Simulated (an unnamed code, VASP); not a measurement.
# InAs in VASP and in the unnamed code

File POSCAR:

```
InAs
1.0
    0.0000000000      3.0545916270      3.0545916270
    3.0545916270      0.0000000000      3.0545916270
    3.0545916270      3.0545916270      0.0000000000
In As
1 1
Direct
    0.0000000000      0.0000000000      0.0000000000
    0.2500000000      0.2500000000      0.2500000000
```

The input INCAR.step1:

```
ALGO     = Normal         # electronic algorithm
EDIFF    = 1E-5           # SCF threshold, eV
ENCUT    = 550            # plane-wave cutoff, eV
GGA      = PE             # functional
GGA_COMPAT= False        
ISMEAR   = -1             # smearing method
LASPH    = True           # aspherical terms in the spheres
LCHARG   = False          # write CHGCAR
LREAL    = False          # projectors in reciprocal space
LWAVE    = True           # write WAVECAR
NBANDS   = 16             # bands
NELM     = 120            # most SCF steps
PREC     = Accurate       # precision mode
SIGMA    = 0.02           # smearing width, eV
```

Contents of INCAR.step2:

```
ALGO     = Normal         # electronic algorithm
EDIFF    = 1E-6           # SCF threshold, eV
ENCUT    = 550            # plane-wave cutoff, eV
GGA_COMPAT= False        
ISIF     = 2              # what is computed and relaxed
ISMEAR   = -1             # smearing method
ISTART   = 1            
LASPH    = True           # aspherical terms in the spheres
LCHARG   = False          # write CHGCAR
LMIXTAU  = True         
LREAL    = False          # projectors in reciprocal space
LWAVE    = False          # write WAVECAR
METAGGA  = R2SCAN         # meta-GGA
NBANDS   = 16             # bands
NELM     = 120            # most SCF steps
PREC     = Accurate       # precision mode
SIGMA    = 0.02           # smearing width, eV
```

KPOINTS

```
k-points
0
Gamma
  8 8 8
```

Input for the unnamed code:

```yaml
crystal:
  lattice:
    - [0.0, 3.054591627, 3.054591627]
    - [3.054591627, 0.0, 3.054591627]
    - [3.054591627, 3.054591627, 0.0]
  atoms:
    - { symbol: In, position: [0.0, 0.0, 0.0] }
    - { symbol: As, position: [0.25, 0.25, 0.25] }
kpoints:
  mp_grid: { grid: [8, 8, 8] }
  band_path:
    path:
      - [0.0, 0.0, 0.0]
      - [-0.5, -0.5, 0.0]
      - [-0.375, -0.375, 0.25]
      - [-0.375, 0.0, 0.375]
      - [0.0, 0.0, 0.5]
      - [-0.5, -0.25, 0.25]
    npoints: 1
hamiltonian:
  xc: r2scan
scf:
  occupations: { method: fermi_dirac, width: 0.02 }
  n_extra_bands: 4
output:
  forces: true
  stress: true
  eigenvalues: true
```

Alike in both runs: task single point; functional r2SCAN; k mesh 8 × 8 × 8; occupations fermi-dirac, width 0.02 eV; no spin polarisation.

|  | VASP | unnamed code |
| --- | --- | --- |
| version | VASP 6.6.1 | unnamed code |
| potentials or method | VASP PAW PBE potentials, release 64 (In_d, As) | plane waves, PAW |
| plane-wave cutoff (eV) | 550 | 500 |
| valence electrons in the cell | 18 | 28 |

```csv
,VASP,unnamed code,unnamed code less VASP
pressure (GPa),0.0,0.0,0.00
```

VASP's potentials were made for PBE, not for r2SCAN. With one functional, cell and mesh, what is left measures potentials, basis and numerics. VASP's potentials hold 18 valence electrons a cell and the unnamed code's 28, so a difference there can come from the potentials and not from the codes.

Time and hardware:

- unnamed code: 4.2 s of wall time on 2 threads of an Arm Neoverse V2, started by `dft run input.yaml --threads 2 --pin off --max-ram 4608MiB --backend cpu --events-out ev --progress --plain --runs-dir out`.

Each run was timed once on a host shared with other jobs, which can slow it. A run may also have computed things that aren't shown. The unnamed code was a development build.
